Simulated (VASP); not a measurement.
# MgGeSb2 (R3m) in VASP: a series of runs

MgGeSb2 is run at these levels: PBE; tasks: single point.

Program: VASP 6.6.1. These are calculated values, not measurements. Logs are shortened: lines on timing, memory, paths and dates and some standing lists are left out, and cuts for length are marked.

### Step 1. The cell of the first run

Symmetry: R3m, No. 160, trigonal system. Conventional cell: a = 4.473 Å, b = 4.473 Å, c = 22.111 Å, α = 90.00°, β = 90.00°, γ = 120.00°. Mg (site symmetry 3m) has 4 Sb at 2.71 to 2.89 Å within 3.6 Å. Ge (site symmetry 3m) has 4 Sb at 2.60 to 2.79 Å within 3.4 Å. Sb (site symmetry 3m) has 1 Ge at 2.60 Å and 3 Mg at 2.71 Å within 3.4 Å. Within 3.7 Å of Sb (site symmetry 3m) lie 3 Ge at 2.79 Å and 1 Mg at 2.89 Å.

### Step 2. Single point, PBE (31.92 Å³/atom)

INCAR reads:

```
SYSTEM = MgGeSb2
  ALGO = Normal
  EDIFF = 1E-6
  ENCUT = 600
  GGA = PE
  GGA_COMPAT = .FALSE.
  ISIF = 2
  ISMEAR = -1
  LASPH = .TRUE.
  LCHARG = .TRUE.
  LELF = .TRUE.
  LREAL = .FALSE.
  LVHAR = .TRUE.
  LWAVE = .FALSE.
  NBANDS = 21
  NELM = 120
  PREC = Accurate
  SIGMA = 0.02
```

KPOINTS reads:

```
k-points
0
G
  6 6 6
  0 0 0
```

POSCAR reads:

```
MgGeSb2
1.0
    2.2364223055      1.2911990201      7.3704072195
   -2.2364223055      1.2911990201      7.3704072195
    0.0000000000     -2.5823980402      7.3704072195
Mg Ge Sb
1 1 2
Direct
    1.0052006869      0.0052006869      0.0052006869
    0.4939006167      0.4939006167      0.4939006167
    0.3762122640      0.3762122640      0.3762122640
    0.8746864324      0.8746864324      0.8746864324
```

Potentials or basis: VASP PAW PBE potentials, release 64 (Mg, Ge_d, Sb).

Started as:

```
$ cat potpaw_PBE.64/Mg/POTCAR potpaw_PBE.64/Ge_d/POTCAR potpaw_PBE.64/Sb/POTCAR > POTCAR
$ mpirun -np 1 vasp_std > vasp.out
```

OUTCAR:

```text
SYSTEM = MgGeSb2
   EDIFF = 1E-6
   ENCUT = 600
   GGA = PE
   ISIF = 2
   ISMEAR = -1
   LASPH = .TRUE.
   LREAL = .FALSE.
   NELM = 120
   PREC = Accurate

 ion  position               nearest neighbor table
   1  0.005  0.005  0.005-   3 2.71   3 2.71   3 2.71   4 2.89
   2  0.494  0.494  0.494-   3 2.60   4 2.79   4 2.79   4 2.79
   3  0.376  0.376  0.376-   2 2.60   1 2.71   1 2.71   1 2.71
   4  0.875  0.875  0.875-   2 2.79   2 2.79   2 2.79   1 2.89

  LATTYP: Found a trigonal (rhomboedric) cell.
 ALAT       =     7.8097171664
 COS(alpha) =     0.8359912517

  Lattice vectors:

 A1 = (   2.2364223055,   1.2911990201,   7.3704072195)
 A2 = (  -2.2364223055,   1.2911990201,   7.3704072195)
 A3 = (   0.0000000000,  -2.5823980402,   7.3704072195)

Analysis of symmetry for initial positions (statically):
=====================================================================
 Subroutine PRICEL returns:
 Original cell was already a primitive cell.

 Routine SETGRP: Setting up the symmetry group for a
 trigonal (rhombohedral) supercell.

 Subroutine GETGRP returns: Found  6 space group operations
 (whereof  6 operations were pure point group operations)
 out of a pool of 12 trial point group operations.

The static configuration has the point symmetry C_3v.

Analysis of symmetry for dynamics (positions and initial velocities):
=====================================================================
 Subroutine PRICEL returns:
 Original cell was already a primitive cell.

 Routine SETGRP: Setting up the symmetry group for a
 trigonal (rhombohedral) supercell.

 Subroutine GETGRP returns: Found  6 space group operations
 (whereof  6 operations were pure point group operations)
 out of a pool of 12 trial point group operations.

The dynamic configuration has the point symmetry C_3v.

 Subroutine INISYM returns: Found  6 space group operations
 (whereof  6 operations are pure point group operations),
 and found     1 'primitive' translations

----------------------------------------------------------------------------------------

                                     Primitive cell

  volume of cell :     127.6997

  direct lattice vectors                    reciprocal lattice vectors
     2.236422306  1.291199020  7.370407219     0.223571371  0.129078991  0.045225905
    -2.236422306  1.291199020  7.370407219    -0.223571371  0.129078991  0.045225905
     0.000000000 -2.582398040  7.370407219     0.000000000 -0.258157982  0.045225905

  length of vectors
     7.809717166  7.809717166  7.809717166     0.262089538  0.262089538  0.262089538

  position of ions in fractional coordinates (direct lattice)
     0.005200687  0.005200687  0.005200687
     0.493900617  0.493900617  0.493900617
     0.376212264  0.376212264  0.376212264
     0.874686432  0.874686432  0.874686432

  ion indices of the primitive-cell ions
   primitive index   ion index
                 1           1
                 2           2
                 3           3
                 4           4

----------------------------------------------------------------------------------------

 KPOINTS: k-points

Automatic generation of k-mesh.
 Grid dimensions read from file:
 generate k-points for:    6    6    6

 Generating k-lattice:

  Cartesian coordinates                     Fractional coordinates (reciprocal lattice)
     0.037261895  0.021513165  0.007537651     0.166666667  0.000000000 -0.000000000
    -0.037261895  0.021513165  0.007537651     0.000000000  0.166666667 -0.000000000
     0.000000000 -0.043026330  0.007537651    -0.000000000 -0.000000000  0.166666667

  Length of vectors
     0.043681590  0.043681590  0.043681590

  Shift w.r.t. Gamma in fractional coordinates (k-lattice)
     0.000000000  0.000000000  0.000000000

 Subroutine IBZKPT returns following result:
 ===========================================

 Found     32 irreducible k-points:

 Following reciprocal coordinates:
            Coordinates               Weight
  0.000000  0.000000  0.000000      1.000000
  0.166667  0.000000  0.000000      6.000000
  0.333333  0.000000 -0.000000      6.000000
  0.500000  0.000000 -0.000000      3.000000
  0.166667  0.166667  0.000000      6.000000
  0.333333  0.166667 -0.000000     12.000000
[... 16 lines left out ...]
  0.500000  0.500000  0.166667      6.000000
 -0.333333  0.500000  0.166667     12.000000
 [... further k-points ...]
   k-points           NKPTS =     32   k-points in BZ     NKDIM =     32   number of bands    NBANDS=     21
   number of dos      NEDOS =    301   number of ions     NIONS =      4
   total plane-waves  NPLWV = 262144
   dimension x,y,z NGX =    64 NGY =   64 NGZ =   64
   dimension x,y,z NGXF=   128 NGYF=  128 NGZF=  128
   ions per type =               1   1   2
   NGX,Y,Z   is equivalent  to a cutoff of  13.62, 13.62, 13.62 a.u.
   NGXF,Y,Z  is equivalent  to a cutoff of  27.25, 27.25, 27.25 a.u.
 SYSTEM =  MgGeSb2
   PREC   = accura    normal or accurate (medium, high low for compatibility)
   ISTART =      0    job   : 0-new  1-cont  2-samecut
   ICHARG =      2    charge: 1-file 2-atom 10-const
   ISPIN  =      1    spin polarized calculation?
   LNONCOLLINEAR =      F non collinear calculations
   LSORBIT =      F    spin-orbit coupling
   LASPH  =      T    aspherical Exc in radial PAW
   ENCUT  =  600.0 eV  44.10 Ry    6.64 a.u.  15.60 15.60 15.60*2*pi/ulx,y,z
   NELM   =    120;   NELMIN=  2; NELMDL= -5     # of ELM steps
   EDIFF  = 0.1E-05   stopping-criterion for ELM
   LREAL  =      F    real-space projection
   EDIFFG = 0.1E-04   stopping-criterion for IOM
   NSW    =      0    number of steps for IOM
[... 5 lines left out ...]
   TEBEG  =    0.0;   TEEND  =   0.0 temperature during run
   PSTRESS=    0.0 pullay stress
   NELECT =      26.0000    total number of electrons
   NUPDOWN=      -1.0000    fix difference up-down
   EMIN   =  10.00;   EMAX   =-10.00  energy-range for DOS
   EFERMI =   0.00;   METHOD = LEGACY
   ISMEAR =    -1;   SIGMA  =   0.02  broadening in eV -4-tet -1-fermi 0-gaus
   EFERMI_NEDOS =   21; number of points for ismear=-14 and -15
   IALGO  =     38    algorithm
   IMIX   =      4    mixing-type and parameters
     AMIX     =   0.40;   BMIX     =  1.00
     AMIX_MAG =   1.60;   BMIX_MAG =  1.00
  volume/ion in A,a.u.               =      31.92       215.44
  Fermi-wavevector in a.u.,A,eV,Ry     =   0.963096  1.819987 12.620125  0.927553
  Thomas-Fermi vector in A             =   2.092611
   LORBIT       =      0    0 simple, 1 ext, 2 COOP (PROOUT), +10 PAW based schemes
   GGA     = PE    functional components
   LHFCALC =     F    Hartree Fock is set to
   AEXX    =    0.0000 exact exchange contribution
   IVDW    =     0    specifies the selected vdW correction
   LEPSILON=     F    determine dielectric tensor
   LRPA    =     F    only Hartree local field effects (RPA)
 non-spin polarized calculation
  energy-cutoff  :      600.00
  volume of cell :      127.70
 maximum number of plane-waves:      4286
 NGX is ok and might be reduce to    64
   NGX = 31   NGY = 31   NGZ = 31

 number of electron      25.9999998 magnetization

 Free energy of the ion-electron system (eV)
  ---------------------------------------------------
  ext. energy  EPLUGINS =         0.00000000
  ---------------------------------------------------
  free energy    TOTEN  =       -14.25647332 eV

  energy without entropy =      -14.25313765  energy(sigma->0) =      -14.25480548

 E-fermi :   3.7274     XC(G=0):  -8.4104

 val. band max:        3.7106097034   @ k =  -0.3333  -0.3333   0.1667
 cond. band min:       3.7326271672   @ k =   0.1667   0.1667   0.0000
 fundamental gap:      0.0220174638
 Fermi energy:         3.7273890318

 k-point     1 :       0.0000    0.0000    0.0000
  band No.  band energies     occupation
      1     -21.2372      2.00000
      2     -21.2372      2.00000
      3     -21.2129      2.00000
      4     -21.2060      2.00000
      5     -21.2060      2.00000
      6      -7.6565      2.00000
[... 13 lines left out ...]
     20       8.5833      0.00000
     21       9.4596      0.00000

 k-point     2 :       0.1667    0.0000    0.0000
  band No.  band energies     occupation
      1     -21.2374      2.00000
      2     -21.2367      2.00000
      3     -21.2126      2.00000
      4     -21.2062      2.00000
      5     -21.2061      2.00000
      6      -7.4364      2.00000
[... 13 lines left out ...]
     20       9.2234      0.00000
     21      10.1395      0.00000

 k-point     3 :       0.3333    0.0000   -0.0000
  band No.  band energies     occupation
      1     -21.2379      2.00000
      2     -21.2358      2.00000
      3     -21.2120      2.00000
      4     -21.2067      2.00000
      5     -21.2063      2.00000
      6      -6.8282      2.00000
[... 13 lines left out ...]
     20       9.5151      0.00000
     21      10.0786      0.00000

 k-point     4 :       0.5000    0.0000   -0.0000
  band No.  band energies     occupation
      1     -21.2382      2.00000
      2     -21.2353      2.00000
      3     -21.2116      2.00000
      4     -21.2070      2.00000
      5     -21.2063      2.00000
      6      -6.2630      2.00000
[... 13 lines left out ...]
     20       9.2379      0.00000
     21      10.2029      0.00000

 k-point     5 :       0.1667    0.1667    0.0000
  band No.  band energies     occupation
      1     -21.2374      2.00000
      2     -21.2367      2.00000
      3     -21.2126      2.00000
      4     -21.2062      2.00000
      5     -21.2061      2.00000
      6      -7.4302      2.00000
[... 13 lines left out ...]
     20       9.2496      0.00000
     21       9.7428      0.00000
[... 382 lines left out ...]
     20       9.3455      0.00000
     21      10.5244      0.00000

 k-point    22 :      -0.1667    0.3333    0.1667
  band No.  band energies     occupation
      1     -21.2379      2.00000
      2     -21.2356      2.00000
      3     -21.2116      2.00000
      4     -21.2069      2.00000
      5     -21.2064      2.00000
      6      -6.3401      2.00000
[... 13 lines left out ...]
     20       9.6254      0.00000
     21      10.5228      0.00000

 k-point    23 :       0.5000    0.5000    0.1667
  band No.  band energies     occupation
      1     -21.2379      2.00000
      2     -21.2358      2.00000
      3     -21.2119      2.00000
      4     -21.2067      2.00000
      5     -21.2063      2.00000
      6      -6.7783      2.00000
[... 13 lines left out ...]
     20      10.4460      0.00000
     21      10.5034      0.00000

 k-point    24 :      -0.3333    0.5000    0.1667
  band No.  band energies     occupation
      1     -21.2379      2.00000
      2     -21.2356      2.00000
      3     -21.2116      2.00000
      4     -21.2069      2.00000
      5     -21.2064      2.00000
      6      -6.2908      2.00000
[... 13 lines left out ...]
     20      10.0775      0.00000
     21      10.8589      0.00000

 [... further k-points ...]

------------------------ aborting loop because EDIFF is reached ----------------------------------------

  FORCE on cell =-STRESS in cart. coord.  units (eV):
  Direction    XX          YY          ZZ          XY          YZ          ZX
  --------------------------------------------------------------------------------------
  -------------------------------------------------------------------------------------
  Total        0.9773610      0.9773610      1.0882410      0.0000000      0.0000000      0.0000000
  in kB       12.2624105     12.2624105     13.6535612      0.0000000      0.0000000      0.0000000
  external PRESSURE =      12.7261274 kB  Pullay stress =       0.0000000 kB

 VOLUME and BASIS-vectors are now :
 -----------------------------------------------------------------------------
  energy-cutoff  :      600.00
  volume of cell :      127.70
      direct lattice vectors                 reciprocal lattice vectors
     2.236422306  1.291199020  7.370407219     0.223571371  0.129078991  0.045225905
    -2.236422306  1.291199020  7.370407219    -0.223571371  0.129078991  0.045225905
     0.000000000 -2.582398040  7.370407219     0.000000000 -0.258157982  0.045225905

 POSITION                                       TOTAL-FORCE (eV/Angst)
 -----------------------------------------------------------------------------------
      0.00000      0.00000      0.11499         0.000000     -0.000000     -0.057626
      0.00000      0.00000     10.92075         0.000000      0.000000      0.046801
      0.00000      0.00000      8.31851         0.000000      0.000000     -0.067217
      0.00000      0.00000     19.34039         0.000000      0.000000      0.078042
 -----------------------------------------------------------------------------------
    total drift:                                0.000000     -0.000000     -0.001088

  FREE ENERGIE OF THE ION-ELECTRON SYSTEM (eV)
  ---------------------------------------------------
  free  energy   TOTEN  =       -14.2564733227 eV

  energy  without entropy=      -14.2531376450  energy(sigma->0) =      -14.25480548
```

Run time: 7.7 min. Hardware: 1 thread of Intel Xeon 8259CL, shared host; peak memory 0.61 GiB.

What came out:

| Item | Value |
| --- | --- |
| Free energy | -14.2565 eV |
| Pressure | 1.3 GPa |
| Largest force | 0.078 eV/Å |
| Band gap on the k mesh | zero (bands 13 and 14 overlap by 0.60 eV) |

Forces in eV/Å, atoms in the order of the input:
```
Mg   0.000  0.000 -0.058
Ge   0.000  0.000  0.047
Sb   0.000  0.000 -0.067
Sb   0.000  0.000  0.078
```

Levels at points of the mesh, in eV from the Fermi level:
| k point | band 9 | band 10 | band 11 | band 12 | band 13 | band 14 | band 15 | band 16 | band 17 | band 18 |
| --- | --- | --- | --- | --- | --- | --- | --- | --- | --- | --- |
| (0.00, 0.00, 0.00) | -1.59 | -1.59 | -1.53 | -0.43 | 0.25 | 0.25 | 2.00 | 2.00 | 2.43 | 3.21 |
| (0.50, 0.00, 0.00) | -3.30 | -3.26 | -2.64 | -2.51 | -0.77 | 0.55 | 2.87 | 3.19 | 3.92 | 4.15 |
| (0.50, 0.50, 0.00) | -4.02 | -2.72 | -2.46 | -1.14 | -0.47 | -0.35 | 1.18 | 2.67 | 3.18 | 3.82 |
| (0.50, 0.50, 0.50) | -2.75 | -1.55 | -1.55 | -0.63 | 0.03 | 0.03 | 2.33 | 2.33 | 2.87 | 4.48 |

Caveat: spin-orbit coupling is left out, which moves the levels of the heavy elements.

### Step 3. Single point, PBE

This run uses another cell than the first one, of 32.91 Å³/atom.

INCAR reads:

```
PREC = Accurate
ENCUT = 600
EDIFF = 1E-6
ISMEAR = -1
SIGMA = 0.02
LREAL = False
LASPH = True
NELM = 120
ALGO = Normal
ISIF = 2
LWAVE = False
LCHARG = False
GGA = PE
NBANDS = 21
GGA_COMPAT = False
```

KPOINTS reads:

```
Automatic mesh
0
Gamma
  6 6 6
```

POSCAR reads:

```
MgGeSb2
1.0
    2.2592445175      1.3043754304      7.4456206512
   -2.2592445175      1.3043754304      7.4456206512
    0.0000000000     -2.6087508607      7.4456206512
Mg Ge Sb
1 1 2
Direct
    1.0052006869      0.0052006869      0.0052006869
    0.4939006167      0.4939006167      0.4939006167
    0.3762122640      0.3762122640      0.3762122640
    0.8746864324      0.8746864324      0.8746864324
```

Potentials or basis: VASP PAW PBE potentials, release 64 (Mg, Ge_d, Sb).

Started as:

```
$ cat potpaw_PBE.64/Mg/POTCAR potpaw_PBE.64/Ge_d/POTCAR potpaw_PBE.64/Sb/POTCAR > POTCAR
$ mpirun -np 1 vasp_std > vasp.out
```

Run time: 7.3 min. Hardware: 1 thread of Intel Xeon 8259CL, shared host; peak memory 0.62 GiB.

It converged, with:

```
Free energy            : -14.2726 eV
Pressure               : 0.1 GPa
Largest force          : 0.015 eV/Å
Band gap on the k mesh : zero (bands 13 and 14 overlap by 0.58 eV)
```

Forces in eV/Å, atoms in the order of the input:
```
Mg   0.000  0.000 -0.015
Ge   0.000  0.000  0.015
Sb   0.000  0.000 -0.012
Sb   0.000  0.000  0.011
```

Levels at points of the mesh, in eV from the Fermi level:
```csv
k point,band 10,band 11,band 12,band 13,band 14,band 15,band 16,band 17
"(0.00, 0.00, 0.00)",-1.52,-1.52,-0.42,0.24,0.24,2.01,2.01,2.36
"(0.50, 0.00, 0.00)",-3.16,-2.53,-2.41,-0.74,0.56,2.85,3.16,3.89
"(0.50, 0.50, 0.00)",-2.61,-2.38,-1.10,-0.45,-0.34,1.23,2.64,3.17
"(0.50, 0.50, 0.50)",-1.48,-1.48,-0.64,0.03,0.03,2.32,2.32,2.83
```

Caveat: spin-orbit coupling is left out, which moves the levels of the heavy elements.

The gap in the log of VASP goes by the Fermi energy; the results here count the filled bands.